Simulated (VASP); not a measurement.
Input of a VASP 6.6.1 run:

INCAR

```
ALGO = Normal
EDIFF = 1E-5
ENCUT = 290
GGA = PS
GGA_COMPAT = F
ISIF = 2
ISMEAR = 1
ISYM = 0
LASPH = T
LCHARG = F
LREAL = F
LWAVE = F
NELM = 120
NSIM = 4
PREC = Accurate
SIGMA = 0.1
```

Contents of KPOINTS:

```
k-points
0
Gamma
  1 1 1
```

The input POSCAR:

```
Te2Pd3
1.0
    1.9487050700     -6.3819755550      0.0000000000
    1.9487050700      6.3819755550      0.0000000000
    0.0000000000      0.0000000000     23.9544521700
Te Pd
12 18
Direct
    0.2617160000      0.7424900000      0.2491950000
    0.2615590000      0.7426220000      0.5869770000
    0.2600920000      0.7371190000      0.9174630000
    0.7512520000      0.2688530000      0.0828610000
    0.7407070000      0.2558880000      0.4167320000
    0.7405420000      0.2599510000      0.7517190000
    0.0070830000     -0.0005510000      0.0014030000
    0.0115940000      0.0145060000      0.3324030000
   -0.0094890000     -0.0039180000      0.6680400000
    0.0045150000      0.0086630000      0.1663510000
    0.0035150000      0.0069770000      0.5005950000
    0.0033850000     -0.0000260000      0.8338980000
    0.6545140000      0.3331240000      0.3094730000
    0.6627420000      0.3330090000      0.6474900000
    0.6623040000      0.3365220000      0.9785520000
    0.3394180000      0.6642640000      0.0230510000
    0.3362940000      0.6671840000      0.3573830000
    0.3599400000      0.6703010000      0.6878990000
    0.3439970000      0.6682360000      0.1443120000
    0.3224050000      0.6500020000      0.4782900000
    0.3274260000      0.6571530000      0.8110680000
    0.6743110000      0.3451010000      0.1880900000
    0.6695730000      0.3425880000      0.5209850000
    0.6704850000      0.3397150000      0.8571660000
    0.4629740000      0.5364560000      0.2501160000
    0.4595950000      0.5259360000      0.5832000000
    0.4730620000      0.5397490000      0.9185830000
    0.5385430000      0.4663460000      0.0829330000
    0.5453070000      0.4802590000      0.4163820000
    0.5275500000      0.4591170000      0.7487510000
```

Potentials or basis: VASP PAW PBE potentials, release 64 (Te, Pd).

Command:

```bash
$ cat potpaw_PBE.64/Te/POTCAR potpaw_PBE.64/Pd/POTCAR > POTCAR
$ mpirun -np 8 vasp_std > vasp.out
```

(1) What does it give for the pressure?

(2) Predict the largest force.

## Answers

(1) -3.8 GPa.

(2) 0.725 eV/Å.

Caveat: the k points lie up to 1.69 Å⁻¹ apart, too coarse for converged energies, forces and pressures; the cell differs from its parent crystal (atoms moved at random); the cutoff is under 1.25 times the usual one of these potentials, so pressure, stress and relaxed cells hold a basis-set (Pulay) error; the PAW data sets were made with another functional, which shifts forces and pressure a little.

The PBEsol single point behind this (30 atoms in its input) took 82 s of wall time on 8 MPI ranks of AMD EPYC 7R43 (Zen 3). The host was shared, so the time is rough.
